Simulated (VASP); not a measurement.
# Si in VASP: a series of runs

The runs below take Si through single point, with r2SCAN.

Everything below comes from runs of VASP 6.6.1. Logs are shortened: lines on timing, memory, paths and dates and some standing lists are left out, and cuts for length are marked.

## (1) The cell of the first run

The structure is cubic, space group Fd-3m (No. 227). Conventional cell: a = 5.417 Å, b = 5.417 Å, c = 5.417 Å, α = 90.00°, β = 90.00°, γ = 90.00°. Si (site symmetry -43m) has 4 Si at 2.35 Å within 3.1 Å.

## (2) Single point, r2SCAN

POSCAR reads:

```
Si
1.0
    0.0000000000      2.7084748287      2.7084748287
    2.7084748287      0.0000000000      2.7084748287
    2.7084748287      2.7084748287      0.0000000000
Si
2
Direct
    0.2500000000      0.2500000000      0.2500000000
    0.0000000000      0.0000000000      0.0000000000
```

INCAR.step1 reads:

```
SYSTEM = Si
PREC     = Accurate       ! precision mode
ENCUT    = 550            ! plane-wave cutoff, eV
ISMEAR   = 0              ! smearing method
SIGMA    = 0.01           ! smearing width, eV
LREAL    = .False.        ! projectors in reciprocal space
LASPH    = .True.         ! aspherical terms in the spheres
NELM     = 120            ! most SCF steps
NBANDS   = 11             ! bands
GGA      = PE             ! functional
ALGO     = Normal         ! electronic algorithm
EDIFF    = 1E-5           ! SCF threshold, eV
LWAVE    = .True.         ! write WAVECAR
LCHARG   = .False.        ! write CHGCAR
GGA_COMPAT= .False.
```

INCAR.step2 reads:

```
SYSTEM = Si
PREC     = Accurate       ! precision mode
ENCUT    = 550            ! plane-wave cutoff, eV
EDIFF    = 1E-6           ! SCF threshold, eV
ISMEAR   = 0              ! smearing method
SIGMA    = 0.01           ! smearing width, eV
LREAL    = .False.        ! projectors in reciprocal space
LASPH    = .True.         ! aspherical terms in the spheres
NELM     = 120            ! most SCF steps
ALGO     = Normal         ! electronic algorithm
ISIF     = 2              ! what is computed and relaxed
LWAVE    = .False.        ! write WAVECAR
LCHARG   = .False.        ! write CHGCAR
METAGGA  = R2SCAN         ! meta-GGA
LMIXTAU  = .True.       
NBANDS   = 11             ! bands
ISTART   = 1            
GGA_COMPAT= .False.
```

KPOINTS reads:

```
regular mesh
0
Gamma
  8 8 8
  0 0 0
```

Potentials or basis: VASP PAW PBE potentials, release 64 (Si).

Command:

```
> cat potpaw_PBE.64/Si/POTCAR > POTCAR
> cp INCAR.step1 INCAR
> mpirun -np 1 vasp_std > vasp.out
> cp INCAR.step2 INCAR
> mpirun -np 1 vasp_std > vasp.out
```

OUTCAR:

```text
SYSTEM = Si
   PREC = Accurate
   ENCUT = 550
   EDIFF = 1E-6
   ISMEAR = 0
   LREAL = .False.
   LASPH = .True.
   NELM = 120
   ISIF = 2
   METAGGA = R2SCAN
   ISTART = 1

 ion  position               nearest neighbor table
   1  0.250  0.250  0.250-   2 2.35   2 2.35   2 2.35   2 2.35
   2  0.000  0.000  0.000-   1 2.35   1 2.35   1 2.35   1 2.35

  LATTYP: Found a face centered cubic cell.
 ALAT       =     5.4169496574

  Lattice vectors:

 A1 = (   0.0000000000,   2.7084748287,   2.7084748287)
 A2 = (   2.7084748287,   0.0000000000,   2.7084748287)
 A3 = (   2.7084748287,   2.7084748287,   0.0000000000)

Analysis of symmetry for initial positions (statically):
=====================================================================
 Subroutine PRICEL returns:
 Original cell was already a primitive cell.

 Routine SETGRP: Setting up the symmetry group for a
 face centered cubic supercell.

 Subroutine GETGRP returns: Found 48 space group operations
 (whereof 24 operations were pure point group operations)
 out of a pool of 48 trial point group operations.

The static configuration has the point symmetry T_d .
 The point group associated with its full space group is O_h .

Analysis of symmetry for dynamics (positions and initial velocities):
=====================================================================
 Subroutine PRICEL returns:
 Original cell was already a primitive cell.

 Routine SETGRP: Setting up the symmetry group for a
 face centered cubic supercell.

 Subroutine GETGRP returns: Found 48 space group operations
 (whereof 24 operations were pure point group operations)
 out of a pool of 48 trial point group operations.

The dynamic configuration has the point symmetry T_d .
 The point group associated with its full space group is O_h .

 Subroutine INISYM returns: Found 48 space group operations
 (whereof 24 operations are pure point group operations),
 and found     1 'primitive' translations

----------------------------------------------------------------------------------------

                                     Primitive cell

  volume of cell :      39.7379

  direct lattice vectors                    reciprocal lattice vectors
     0.000000000  2.708474829  2.708474829    -0.184605740  0.184605740  0.184605740
     2.708474829  0.000000000  2.708474829     0.184605740 -0.184605740  0.184605740
     2.708474829  2.708474829  0.000000000     0.184605740  0.184605740 -0.184605740

  length of vectors
     3.830361836  3.830361836  3.830361836     0.319746521  0.319746521  0.319746521

  position of ions in fractional coordinates (direct lattice)
     0.250000000  0.250000000  0.250000000
     0.000000000  0.000000000  0.000000000

  ion indices of the primitive-cell ions
   primitive index   ion index
                 1           1
                 2           2

----------------------------------------------------------------------------------------

 KPOINTS: regular mesh

Automatic generation of k-mesh.
 Grid dimensions read from file:
 generate k-points for:    8    8    8

 Generating k-lattice:

  Cartesian coordinates                     Fractional coordinates (reciprocal lattice)
    -0.023075717  0.023075717  0.023075717     0.125000000  0.000000000  0.000000000
     0.023075717 -0.023075717  0.023075717     0.000000000  0.125000000  0.000000000
     0.023075717  0.023075717 -0.023075717     0.000000000  0.000000000  0.125000000

  Length of vectors
     0.039968315  0.039968315  0.039968315

  Shift w.r.t. Gamma in fractional coordinates (k-lattice)
     0.000000000  0.000000000  0.000000000

 Subroutine IBZKPT returns following result:
 ===========================================

 Found     29 irreducible k-points:

 Following reciprocal coordinates:
            Coordinates               Weight
  0.000000  0.000000  0.000000      1.000000
  0.125000  0.000000  0.000000      8.000000
  0.250000  0.000000  0.000000      8.000000
  0.375000  0.000000  0.000000      8.000000
  0.500000  0.000000  0.000000      4.000000
[... 42 lines left out ...]

 Free energy of the ion-electron system (eV)
  ---------------------------------------------------
  ext. energy  EPLUGINS =         0.00000000
  ---------------------------------------------------
  free energy    TOTEN  =       -17.54503694 eV

  energy without entropy =      -17.54503694  energy(sigma->0) =      -17.54503694

 E-fermi :   5.9001     XC(G=0):  -9.8847

 val. band max:        5.8167937926   @ k =   0.0000   0.0000   0.0000
 cond. band min:       6.6189842916   @ k =   0.3750   0.3750   0.0000
 fundamental gap:      0.8021904990
 Fermi energy:         5.9000527112

 k-point     1 :       0.0000    0.0000    0.0000
  band No.  band energies     occupation
      1      -6.7638      2.00000
      2       5.8168      2.00000
      3       5.8168      2.00000
      4       5.8168      2.00000
      5       8.5785      0.00000
      6       8.5785      0.00000
      7       8.5785      0.00000
      8       9.9009      0.00000
      9      13.9461      0.00000
     10      13.9461      0.00000
     11      14.5556      0.00000

 k-point     2 :       0.1250    0.0000    0.0000
  band No.  band energies     occupation
      1      -6.5476      2.00000
      2       4.1772      2.00000
      3       5.5093      2.00000
      4       5.5093      2.00000
      5       8.6401      0.00000
      6       9.0314      0.00000
      7       9.0314      0.00000
      8      11.1807      0.00000
      9      13.4648      0.00000
     10      13.4648      0.00000
     11      15.3508      0.00000

 k-point     3 :       0.2500    0.0000    0.0000
  band No.  band energies     occupation
      1      -5.9165      2.00000
      2       1.7308      2.00000
      3       5.0068      2.00000
      4       5.0068      2.00000
      5       8.2148      0.00000
      6       9.5825      0.00000
      7       9.5825      0.00000
      8      13.4458      0.00000
      9      13.4474      0.00000
     10      13.4474      0.00000
     11      15.5545      0.00000
[... 267 lines left out ...]
 k-point    23 :       0.5000    0.2500    0.1250
  band No.  band energies     occupation
      1      -4.4126      2.00000
      2      -0.2810      2.00000
      3       2.3353      2.00000
      4       3.7748      2.00000
      5       8.9836      0.00000
      6       9.7014      0.00000
      7      11.2569      0.00000
      8      12.2003      0.00000
      9      15.4784      0.00000
     10      16.2681      0.00000
     11      18.6271      0.00000

 k-point    24 :      -0.3750    0.2500    0.1250
  band No.  band energies     occupation
      1      -3.7191      2.00000
      2      -1.2867      2.00000
      3       2.2059      2.00000
      4       3.5293      2.00000
      5       9.2192      0.00000
      6       9.2276      0.00000
      7      12.1826      0.00000
      8      13.4501      0.00000
      9      13.7940      0.00000
     10      17.1048      0.00000
     11      18.3589      0.00000

 [... further k-points ...]

------------------------ aborting loop because EDIFF is reached ----------------------------------------

  FORCE on cell =-STRESS in cart. coord.  units (eV):
  Direction    XX          YY          ZZ          XY          YZ          ZX
  --------------------------------------------------------------------------------------
  -------------------------------------------------------------------------------------
  Total        0.3155676      0.3155676      0.3155676      0.0000000      0.0000000      0.0000000
  in kB       12.7232648     12.7232648     12.7232648      0.0000000      0.0000000      0.0000000
  external PRESSURE =      12.7232648 kB  Pullay stress =       0.0000000 kB

 VOLUME and BASIS-vectors are now :
 -----------------------------------------------------------------------------
  energy-cutoff  :      550.00
  volume of cell :       39.74
      direct lattice vectors                 reciprocal lattice vectors
     0.000000000  2.708474829  2.708474829    -0.184605740  0.184605740  0.184605740
     2.708474829  0.000000000  2.708474829     0.184605740 -0.184605740  0.184605740
     2.708474829  2.708474829  0.000000000     0.184605740  0.184605740 -0.184605740

 POSITION                                       TOTAL-FORCE (eV/Angst)
 -----------------------------------------------------------------------------------
      1.35424      1.35424      1.35424        -0.000000     -0.000000     -0.000000
      0.00000      0.00000      0.00000         0.000000      0.000000      0.000000
 -----------------------------------------------------------------------------------
    total drift:                               -0.000000     -0.000000     -0.000000

  FREE ENERGIE OF THE ION-ELECTRON SYSTEM (eV)
  ---------------------------------------------------
  free  energy   TOTEN  =       -17.5450369410 eV

  energy  without entropy=      -17.5450369410  energy(sigma->0) =      -17.54503694
```

It took 47 s on 1 thread of Intel Xeon (Emerald Rapids), shared host; peak memory 0.16 GiB.

Results:

```
Free energy            : -17.5450 eV
Pressure               : 1.3 GPa
Band gap on the k mesh : 0.80 eV (least direct gap 2.76 eV)
```

Levels at points of the mesh, in eV from the valence-band top:
| k point | band 2 | band 3 | band 4 | band 5 | band 6 | band 7 |
| --- | --- | --- | --- | --- | --- | --- |
| (0.00, 0.00, 0.00) | 0.00 | 0.00 | 0.00 | 2.76 | 2.76 | 2.76 |
| (0.50, 0.00, 0.00) | -7.31 | -1.28 | -1.28 | 1.91 | 3.58 | 3.58 |
| (0.50, 0.50, 0.00) | -8.18 | -3.03 | -3.03 | 0.91 | 0.91 | 10.95 |

Caveat: the PAW data sets were made with another functional, which shifts forces and pressure a little. r2SCAN opens gaps a little over a GGA but as a rule still falls short of measured ones.

## (3) Single point, r2SCAN

POSCAR is that of step 2.

INCAR.step1 reads:

```
  ALGO = Normal
  EDIFF = 1E-5
  ENCUT = 550
  GGA = PE
  GGA_COMPAT = F
  ISMEAR = 0
  LASPH = T
  LCHARG = F
  LREAL = F
  LWAVE = T
  NBANDS = 11
  NELM = 120
  PREC = Accurate
  SIGMA = 0.01
```

INCAR.step2 reads:

```
  ALGO = Normal
  EDIFF = 1E-6
  ENCUT = 550
  GGA_COMPAT = F
  ISIF = 2
  ISMEAR = 0
  ISTART = 1
  LASPH = T
  LCHARG = F
  LMIXTAU = T
  LREAL = F
  LWAVE = F
  METAGGA = R2SCAN
  NBANDS = 11
  NELM = 120
  PREC = Accurate
  SIGMA = 0.01
```

KPOINTS reads:

```
k-points
0
Gamma
  8 8 8
```

Potentials or basis: VASP PAW PBE potentials, release 64 (Si).

Command:

```
> cat potpaw_PBE.64/Si/POTCAR > POTCAR
> cp INCAR.step1 INCAR
> mpirun -np 1 vasp_std > vasp.out
> cp INCAR.step2 INCAR
> mpirun -np 1 vasp_std > vasp.out
```

Wall time 44 s (1 thread of Intel Xeon 8481C, shared host); peak memory 0.16 GiB.

It converged, with:

| Property | Result |
| --- | --- |
| Free energy | -17.5450 eV |
| Pressure | 1.3 GPa |
| Band gap on the k mesh | 0.80 eV (least direct gap 2.76 eV) |

Levels at points of the mesh, in eV from the valence-band top:
| k point | band 1 | band 2 | band 3 | band 4 | band 5 | band 6 | band 7 | band 8 | band 9 |
| --- | --- | --- | --- | --- | --- | --- | --- | --- | --- |
| (0.00, 0.00, 0.00) | -12.58 | 0.00 | 0.00 | 0.00 | 2.76 | 2.76 | 2.76 | 4.08 | 8.13 |
| (0.50, 0.00, 0.00) | -10.11 | -7.31 | -1.28 | -1.28 | 1.91 | 3.58 | 3.58 | 8.35 | 11.18 |
| (0.50, 0.50, 0.00) | -8.18 | -8.18 | -3.03 | -3.03 | 0.91 | 0.91 | 10.95 | 10.95 | 11.65 |

Caveat: the PAW data sets were made with another functional, which shifts forces and pressure a little. A k mesh can miss the band edges.

## (4) Single point, r2SCAN

This run uses another cell than the first one, of 20.17 Å³/atom.

POSCAR reads:

```
Si
1.0
    0.0000000000      2.7220852550      2.7220852550
    2.7220852550      0.0000000000      2.7220852550
    2.7220852550      2.7220852550      0.0000000000
Si
2
Direct
    0.2500000000      0.2500000000      0.2500000000
    0.0000000000      0.0000000000      0.0000000000
```

INCAR.step1 reads:

```
  PREC = Accurate
  ENCUT = 550
  ISMEAR = 0
  SIGMA = 0.01
  LREAL = F
  LASPH = T
  NELM = 120
  NBANDS = 11
  GGA = PE
  ALGO = Normal
  EDIFF = 1E-5
  LWAVE = T
  LCHARG = F
  GGA_COMPAT = F
```

INCAR.step2 reads:

```
  PREC = Accurate
  ENCUT = 550
  EDIFF = 1E-6
  ISMEAR = 0
  SIGMA = 0.01
  LREAL = F
  LASPH = T
  NELM = 120
  ALGO = Normal
  ISIF = 2
  LWAVE = F
  LCHARG = F
  METAGGA = R2SCAN
  LMIXTAU = T
  NBANDS = 11
  ISTART = 1
  GGA_COMPAT = F
```

KPOINTS reads:

```
regular mesh
0
Gamma
  8 8 8
```

Command:

```
> cat potpaw_PBE.64/Si/POTCAR > POTCAR
> cp INCAR.step1 INCAR
> mpirun -np 1 vasp_std > vasp.out
> cp INCAR.step2 INCAR
> mpirun -np 1 vasp_std > vasp.out
```

Wall time 67 s (1 thread of Intel Xeon 8481C, shared host); peak memory 0.16 GiB.

It converged, with:

* Free energy: -17.5470 eV
* Pressure: -0.2 GPa
* Band gap on the k mesh: 0.83 eV (least direct gap 2.75 eV)

Levels at points of the mesh, in eV from the valence-band top:
```tsv
k point	band 1	band 2	band 3	band 4	band 5	band 6	band 7	band 8
(0.00, 0.00, 0.00)	-12.47	0.00	0.00	0.00	2.75	2.75	2.75	3.90
(0.50, 0.00, 0.00)	-10.04	-7.23	-1.27	-1.27	1.86	3.59	3.59	8.33
(0.50, 0.50, 0.00)	-8.13	-8.13	-2.99	-2.99	0.93	0.93	10.81	10.81
```

Caveat: the PAW data sets were made with another functional, which shifts forces and pressure a little.

## (5) Single point, r2SCAN

This run uses another cell than the first one, of 20.47 Å³/atom.

POSCAR reads:

```
Si
1.0
    0.0000000000      2.7356956812      2.7356956812
    2.7356956812      0.0000000000      2.7356956812
    2.7356956812      2.7356956812      0.0000000000
Si
2
Direct
    0.2500000000      0.2500000000      0.2500000000
    0.0000000000      0.0000000000      0.0000000000
```

INCAR.step1 reads:

```
ALGO = Normal
EDIFF = 1E-5
ENCUT = 550
GGA = PE
GGA_COMPAT = False
ISMEAR = 0
LASPH = True
LCHARG = False
LREAL = False
LWAVE = True
NBANDS = 11
NELM = 120
PREC = Accurate
SIGMA = 0.01
```

INCAR.step2 reads:

```
ALGO = Normal
EDIFF = 1E-6
ENCUT = 550
GGA_COMPAT = False
ISIF = 2
ISMEAR = 0
ISTART = 1
LASPH = True
LCHARG = False
LMIXTAU = True
LREAL = False
LWAVE = False
METAGGA = R2SCAN
NBANDS = 11
NELM = 120
PREC = Accurate
SIGMA = 0.01
```

KPOINTS reads:

```
k-points
0
Gamma
  8 8 8
```

Command:

```
> cat potpaw_PBE.64/Si/POTCAR > POTCAR
> cp INCAR.step1 INCAR
> mpirun -np 1 vasp_std > vasp.out
> cp INCAR.step2 INCAR
> mpirun -np 1 vasp_std > vasp.out
```

It took 64 s on 1 thread of Intel Xeon (Emerald Rapids), shared host; peak memory 0.16 GiB.

Results (log left out):

```yaml
Free_energy: -17.5434 eV
Pressure: -1.6 GPa
Band_gap_on_the_k_mesh: 0.85 eV (least direct gap 2.75 eV)
```

Levels at points of the mesh, in eV from the valence-band top:
```tsv
k point	band 2	band 3	band 4	band 5	band 6	band 7
(0.00, 0.00, 0.00)	0.00	0.00	0.00	2.75	2.75	2.75
(0.50, 0.00, 0.00)	-7.16	-1.25	-1.25	1.80	3.60	3.60
(0.50, 0.50, 0.00)	-8.08	-2.95	-2.95	0.96	0.96	10.68
```

Caveat: the PAW data sets were made with another functional, which shifts forces and pressure a little.

## (6) Single point, r2SCAN (atom 1 moved by [0.01, 0.01, 0.01] A)

POSCAR reads:

```
Si
1.0
    0.0000000000      2.7220852550      2.7220852550
    2.7220852550      0.0000000000      2.7220852550
    2.7220852550      2.7220852550      0.0000000000
Si
2
Direct
    0.2518368271      0.2518368271      0.2518368271
    0.0000000000      0.0000000000      0.0000000000
```

INCAR.step1 reads:

```
SYSTEM = Si
PREC     = Accurate       ! precision mode
ENCUT    = 550            ! plane-wave cutoff, eV
ISMEAR   = 0              ! smearing method
SIGMA    = 0.01           ! smearing width, eV
LREAL    = .False.        ! projectors in reciprocal space
LASPH    = .True.         ! aspherical terms in the spheres
NELM     = 120            ! most SCF steps
NBANDS   = 11             ! bands
GGA      = PE             ! functional
ALGO     = Normal         ! electronic algorithm
EDIFF    = 1E-5           ! SCF threshold, eV
LWAVE    = .True.         ! write WAVECAR
LCHARG   = .False.        ! write CHGCAR
GGA_COMPAT= .False.
```

INCAR.step2 reads:

```
SYSTEM = Si
PREC     = Accurate       ! precision mode
ENCUT    = 550            ! plane-wave cutoff, eV
EDIFF    = 1E-6           ! SCF threshold, eV
ISMEAR   = 0              ! smearing method
SIGMA    = 0.01           ! smearing width, eV
LREAL    = .False.        ! projectors in reciprocal space
LASPH    = .True.         ! aspherical terms in the spheres
NELM     = 120            ! most SCF steps
ALGO     = Normal         ! electronic algorithm
ISIF     = 2              ! what is computed and relaxed
LWAVE    = .False.        ! write WAVECAR
LCHARG   = .False.        ! write CHGCAR
METAGGA  = R2SCAN         ! meta-GGA
LMIXTAU  = .True.       
NBANDS   = 11             ! bands
ISTART   = 1            
GGA_COMPAT= .False.
```

KPOINTS reads:

```
regular mesh
0
Gamma
  8 8 8
  0 0 0
```

Potentials or basis: VASP PAW PBE potentials, release 64 (Si).

Command:

```
> cat potpaw_PBE.64/Si/POTCAR > POTCAR
> cp INCAR.step1 INCAR
> mpirun -np 1 vasp_std > vasp.out
> cp INCAR.step2 INCAR
> mpirun -np 1 vasp_std > vasp.out
```

Wall time 2.2 min (1 thread of Intel Xeon 8481C, shared host); peak memory 0.17 GiB.

The run converged. Its results:

```
Free energy            : -17.5449 eV
Pressure               : -0.2 GPa
Largest force          : 0.233 eV/Å
Band gap on the k mesh : 0.72 eV (least direct gap 2.59 eV)
```

Forces in eV/Å, atoms in the order of the input:
```
Si  -0.135 -0.135 -0.135
Si   0.135  0.135  0.135
```

Stress tensor (GPa, compression positive):
```
-0.22 -0.36 -0.36
-0.36 -0.22 -0.36
-0.36 -0.36 -0.22
```

Levels at points of the mesh, in eV from the valence-band top:
```csv
k point,band 1,band 2,band 3,band 4,band 5,band 6,band 7,band 8
"(0.00, 0.00, 0.00)",-12.58,-0.15,-0.15,0.00,2.59,2.68,2.68,3.79
"(0.50, 0.00, 0.00)",-10.13,-7.36,-1.42,-1.31,1.76,3.43,3.56,8.23
"(0.50, 0.50, 0.50)",-10.18,-7.26,-1.39,-1.39,1.73,3.46,3.46,8.20
"(0.50, 0.50, 0.00)",-8.27,-8.20,-3.11,-3.08,0.81,0.86,10.71,10.72
```

Caveat: the cell differs from its parent crystal (atom 1 moved by [0.01, 0.01, 0.01] A); the PAW data sets were made with another functional, which shifts forces and pressure a little. A k mesh can miss the band edges.

## (7) The runs side by side

```tsv
cell	gap on the mesh (eV)	pressure (GPa)
a = 3.830 Å, angles 60.0°, 2 atoms, atomic positions A	0.80	1.3
a = 3.850 Å, angles 60.0°, 2 atoms, atomic positions A	0.83	-0.2
a = 3.869 Å, angles 60.0°, 2 atoms, atomic positions A	0.85	-1.6
a = 3.850 Å, angles 60.0°, 2 atoms, atomic positions B	0.72	-0.2
```

Alike in all rows: task single point; level r2SCAN; potentials or basis VASP PAW PBE potentials, release 64 (Si); no spin polarisation; k mesh 8 × 8 × 8; cutoff (eV) 550; smearing gaussian 0.01 eV.

Caveats: the PAW data sets were made with another functional, which shifts forces and pressure a little.

Absolute energies hang on the potentials; compare differences alone.
